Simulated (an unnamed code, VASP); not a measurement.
# SiNi3 in VASP and in the unnamed code

```
Si Ni
1.0
     3.46125    0.00000    0.03894
     0.00000    3.46125    0.00000
     0.03894    0.00000    3.46125
Si Ni
1 3
Direct
  0.00000 0.00000 0.00000
  0.00000 0.50000 0.50000
  0.50000 0.00000 0.50000
  0.50000 0.50000 0.00000
```

Change from the starting cell: strain +0.0225 x Voigt [0, 0, 0, 0, 1, 0], atoms carried along.

Alike in both runs: task single point; functional PBEsol; k mesh 14 × 14 × 14; occupations gaussian, width 0.15 eV; no spin polarisation.

|  | VASP | unnamed code |
| --- | --- | --- |
| version | VASP 6.6.1 | unnamed code |
| potentials or method | VASP PAW PBE potentials, release 64 (Si, Ni) | scalar-relativistic, plane waves, PAW |
| plane-wave cutoff (eV) | 520 | 420 |
| valence electrons in the cell | 34 | 58 |

VASP gave:

| Property | Result |
| --- | --- |
| gap on the k mesh at the Fermi level (eV) | none |
| pressure (GPa) | 0.1 |
| traceless stress, the component that is largest in VASP (GPa) | -3.32 |

**Question.** What did the unnamed code give for the same quantities?

**Answer.** gap on the k mesh at the Fermi level (eV): none; pressure (GPa): 0.1; traceless stress, the component that is largest in VASP (GPa): -3.33.

VASP's potentials were made for PBE, not for PBEsol. A gap of «none» marks a metal or a gap that the smearing closes. VASP's potentials hold 34 valence electrons a cell and the unnamed code's 58, so a difference there can come from the potentials and not from the codes.

How long it took:

- unnamed code: 39 s of wall time on 1 thread of an Intel Xeon Platinum 8259CL (Skylake/Cascade Lake), started by `dft run input.yaml --threads 1 --pin off --max-ram 2560MiB --backend cpu --events-out ev --progress --plain --runs-dir out`.

Each run was timed once on a host shared with other jobs, which can slow it. A run may also have computed things that aren't shown. The unnamed code was a development build.
